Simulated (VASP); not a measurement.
Zr, 1 atom in the cell. Symmetry: Im-3m, No. 229, cubic system. Conventional cell: a = 3.575 Å, b = 3.575 Å, c = 3.575 Å, α = 90.00°, β = 90.00°, γ = 90.00°. Within 4.1 Å of Zr (site symmetry m-3m) lie 14 Zr at 3.10 to 3.57 Å. 

- Program: VASP 6.6.1
- Task: single point
- Functional: PBE
- Potentials or basis: VASP PAW PBE potentials, release 64 (Zr_sv)
- Cutoff: 520 eV
- k mesh: 16 × 16 × 16
- Occupations: fermi-dirac, width 0.05 eV
- Spin: no spin polarisation
- Dipole correction: no
- Further INCAR settings: ALGO = Normal; EDIFF = 1e-06; NBANDS = 12

Potentials or basis: VASP PAW PBE potentials, release 64 (Zr_sv).

Run with:

```sh
$ cat potpaw_PBE.64/Zr_sv/POTCAR > POTCAR
$ mpirun -np 1 vasp_std > vasp.out
```

Hardware: 1 thread of Intel(R) Xeon(R) Platinum 8488C (Sapphire Rapids) (shared host).

Question: Estimate the wall time of this run.

Answer: It took 19 s on 1 thread of Intel(R) Xeon(R) Platinum 8488C (Sapphire Rapids), on a shared host, peak memory 0.16 GiB. Counts: scf iterations 12, k points 145.
